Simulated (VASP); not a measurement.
Here is a VASP 6.6.1 calculation.

File INCAR:

```
ALGO = Normal
EDIFF = 1E-6
ENCUT = 520
GGA = PS
GGA_COMPAT = False
ISIF = 2
ISMEAR = -1
ISYM = 0
LASPH = True
LCHARG = False
LREAL = Auto
LWAVE = False
NBANDS = 174
NELM = 120
PREC = Accurate
SIGMA = 0.05
```

KPOINTS

```
Automatic mesh
0
Gamma
  1 1 1
  0.25 0.25 0.25
```

Contents of POSCAR:

```
YB15N16
1.0
    7.2115910000      0.0000000000      0.0000000000
    0.0000000000      7.2115910000      0.0000000000
    0.0000000000      0.0000000000      7.2115910000
Y B N
2 30 32
Direct
    0.9955870000      0.9963650000      0.9955790000
    0.4943820000      0.4954780000      0.4947140000
    0.9996990000      0.0006780000      0.5005130000
    0.9996900000      0.5013170000      0.9998910000
    0.0003240000      0.5008190000      0.5000270000
    0.5003220000      0.0006780000      0.9998970000
    0.4998850000      0.0012970000      0.5000290000
    0.4998830000      0.5008230000      0.0005060000
    0.2560830000      0.2570740000      0.0081600000
    0.2423460000      0.2433290000      0.5086620000
    0.2575160000      0.7444470000      0.9929930000
    0.2434980000      0.7586150000      0.4930650000
    0.7435540000      0.2584570000      0.9930300000
    0.7576660000      0.2444180000      0.4931220000
    0.7424510000      0.7434250000      0.0082410000
    0.7557790000      0.7567730000      0.5078800000
    0.2560550000      0.0089240000      0.2562600000
    0.2575050000      0.9937460000      0.7436860000
    0.2424170000      0.5094620000      0.2426060000
    0.2434340000      0.4938680000      0.7578310000
    0.7435490000      0.9937990000      0.2576360000
    0.7424700000      0.0090340000      0.7426740000
    0.7576450000      0.4939160000      0.2436490000
    0.7557560000      0.5086720000      0.7559430000
    0.0079510000      0.2570480000      0.2562700000
    0.9927900000      0.2584630000      0.7437440000
    0.9928260000      0.7445010000      0.2576680000
    0.0080810000      0.7433670000      0.7426080000
    0.5084490000      0.2433490000      0.2425630000
    0.4929320000      0.2443940000      0.7578760000
    0.4929130000      0.7586320000      0.2436740000
    0.5077330000      0.7567560000      0.7559480000
    0.1549070000      0.1559350000      0.1550890000
    0.1186220000      0.1196070000      0.6268450000
    0.1186630000      0.6276740000      0.1188070000
    0.1266730000      0.6197290000      0.6189050000
    0.6266740000      0.1196360000      0.1187960000
    0.6187990000      0.1276400000      0.6189500000
    0.6187920000      0.6197710000      0.1268060000
    0.6541960000      0.6552330000      0.6543240000
    0.3811710000      0.3821460000      0.1269610000
    0.3424720000      0.3434740000      0.6603030000
    0.3749030000      0.8829010000      0.1191320000
    0.3818320000      0.8759580000      0.6191570000
    0.8819270000      0.3759300000      0.1191210000
    0.8749700000      0.3827520000      0.6192040000
    0.8426260000      0.8436130000      0.1596920000
    0.8808690000      0.8818220000      0.6268290000
    0.3811480000      0.1277940000      0.3813130000
    0.3749170000      0.1199000000      0.8821200000
    0.3425820000      0.6611010000      0.3427160000
    0.3818160000      0.6199920000      0.8751250000
    0.8819430000      0.1199440000      0.3750810000
    0.8426450000      0.1605190000      0.8428440000
    0.8749880000      0.6200160000      0.3819370000
    0.8808640000      0.6276450000      0.8810000000
    0.1268280000      0.3821380000      0.3813320000
    0.1189270000      0.3759250000      0.8821150000
    0.1189910000      0.8828990000      0.3750680000
    0.1596080000      0.8435090000      0.8427130000
    0.6600470000      0.3435860000      0.3427130000
    0.6190510000      0.3827620000      0.8751180000
    0.6190380000      0.8759720000      0.3819480000
    0.6266760000      0.8818380000      0.8810230000
```

Potentials or basis: VASP PAW PBE potentials, release 64 (Y_sv, B, N).

Command:

```sh
$ cat potpaw_PBE.64/Y_sv/POTCAR potpaw_PBE.64/B/POTCAR potpaw_PBE.64/N/POTCAR > POTCAR
$ mpirun -np 1 vasp_std > vasp.out
```

Task: Predict the band gap on the k mesh.

Result: 4.71 eV.

Task: What does it give for the largest force?

Result: 0.720 eV/Å.

Task: What does it give for the pressure?

Result: 37.8 GPa.

Forces on the atoms (eV/Å):
```
Y    0.389  0.396  0.398
Y    0.427  0.399  0.421
B    0.045  0.038  0.038
B    0.045  0.045  0.040
B    0.045  0.042  0.038
B    0.045  0.038  0.039
B    0.040  0.052  0.037
B    0.041  0.043  0.039
B    0.041  0.044 -0.103
B    0.132  0.130  0.087
B    0.106  0.015  0.032
B   -0.002  0.120  0.032
B    0.004  0.110  0.033
B    0.104  0.018  0.015
B    0.122  0.123  0.090
B    0.050  0.048 -0.101
B    0.047 -0.093  0.040
B    0.109  0.041  0.003
B    0.121  0.087  0.113
B    0.006  0.029  0.113
B    0.005  0.041  0.107
B    0.118  0.095  0.112
B    0.112  0.029  0.001
B    0.050 -0.088  0.043
B   -0.097  0.049  0.038
B    0.042  0.110  0.002
B    0.037  0.012  0.101
B    0.095  0.125  0.115
B    0.093  0.133  0.126
B    0.020  0.014  0.100
B    0.035  0.119 -0.009
B   -0.096  0.050  0.046
N   -0.134 -0.143 -0.130
N   -0.050 -0.053 -0.001
N   -0.051 -0.013 -0.045
N   -0.017 -0.057 -0.054
N   -0.007 -0.050 -0.042
N   -0.058 -0.020 -0.052
N   -0.061 -0.058 -0.011
N   -0.125 -0.148 -0.120
N   -0.025 -0.025 -0.052
N   -0.131 -0.152 -0.265
N   -0.051 -0.059 -0.017
N   -0.059 -0.060 -0.015
N   -0.061 -0.060 -0.008
N   -0.057 -0.051 -0.023
N   -0.136 -0.141 -0.241
N   -0.021 -0.021 -0.054
N   -0.022 -0.062 -0.017
N   -0.057 -0.015 -0.059
N   -0.155 -0.272 -0.152
N   -0.051 -0.028 -0.054
N   -0.062 -0.018 -0.052
N   -0.143 -0.249 -0.140
N   -0.058 -0.025 -0.046
N   -0.025 -0.059 -0.018
N   -0.061 -0.025 -0.022
N   -0.013 -0.060 -0.057
N   -0.027 -0.055 -0.047
N   -0.244 -0.142 -0.136
N   -0.262 -0.158 -0.132
N   -0.027 -0.054 -0.049
N   -0.020 -0.058 -0.054
N   -0.060 -0.023 -0.018
```

Caveat: the PAW data sets were made with another functional, which shifts forces and pressure a little.

The PBEsol single point behind this (64 atoms in its input) needed 7.9 min on one MPI rank of Intel Xeon (Emerald Rapids). The host was shared, so the time is rough.
